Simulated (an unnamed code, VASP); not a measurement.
# Ge in VASP and in the unnamed code

The input INCAR:

```
SYSTEM = Ge
PREC = Accurate
ENCUT = 520
EDIFF = 1E-7
ISMEAR = 0
SIGMA = 0.15
LREAL = .FALSE.
LASPH = .TRUE.
NELM = 100
ALGO = Normal
ISIF = 2
LWAVE = .FALSE.
LCHARG = .TRUE.
GGA = PS
LELF = .TRUE.
LVHAR = .TRUE.
NBANDS = 21
```

Contents of KPOINTS:

```
Automatic mesh
0
G
  14 14 14
  0 0 0
```

The input POSCAR:

```
Ge
1.0
    0.0000000000      2.8994892500      2.7580507500
    2.8994892500      0.0000000000      2.7580507500
    2.8994892500      2.8994892500      0.0000000000
Ge
2
Direct
    0.5000000000      0.5000000000      0.5000000000
    0.7500000000      0.7500000000      0.7500000000
```

Input for the unnamed code:

```yaml
crystal:
  lattice:
    - [0.0, 2.89948925, 2.75805075]
    - [2.89948925, 0.0, 2.75805075]
    - [2.89948925, 2.89948925, 0.0]
  atoms:
    - { symbol: Ge, position: [0.5, 0.5, 0.5] }
    - { symbol: Ge, position: [0.75, 0.75, 0.75] }
basis:
  ecutwfc: 420
kpoints:
  mp_grid: { grid: [14, 14, 14] }
hamiltonian:
  xc: pbesol
scf:
  occupations: { method: gaussian, width: 0.15 }
output:
  forces: true
  stress: true
  eigenvalues: true
```

Change from the starting cell: strain +0.025 along x and y, -0.025 along z, atoms carried along.

Alike in both runs: task single point; functional PBEsol; k mesh 14 × 14 × 14; occupations gaussian, width 0.15 eV; no spin polarisation.

```csv
,VASP,unnamed code
version,VASP 6.6.1,unnamed code
potentials or method,"VASP PAW PBE potentials, release 64 (Ge_d)","scalar-relativistic, plane waves, PAW"
plane-wave cutoff (eV),520,420
valence electrons in the cell,28,28
```

VASP gave:

```
gap on the k mesh at the Fermi level (eV)                     : none
pressure (GPa)                                                : -1.0
traceless stress, the component that is largest in VASP (GPa) : 2.10
```

Task: What did the unnamed code give for the same quantities?

Result: gap on the k mesh at the Fermi level (eV): none; pressure (GPa): -0.9; traceless stress, the component that is largest in VASP (GPa): 2.10.

VASP's potentials were made for PBE, not for PBEsol. A gap of «none» marks a metal or a gap that the smearing closes. With one functional, cell and mesh, what is left measures potentials, basis and numerics.

Run times:

|  | VASP | unnamed code |
| --- | --- | --- |
| wall time | not given | 22 s |
| run on | 1 core | 1 thread |
| processor | Intel Xeon 6975P-C (Granite Rapids) | Intel Xeon at 2.7 GHz |
| launch command | `mpirun -np 1 vasp_std > vasp.out` | `dft run input.yaml --threads 1 --pin off --max-ram 2560MiB --backend cpu --events-out ev --progress --plain --runs-dir out` |

Each time is that of a single run on a shared host, so it is rough. A time includes anything else that the run computed. The unnamed code was a development build.
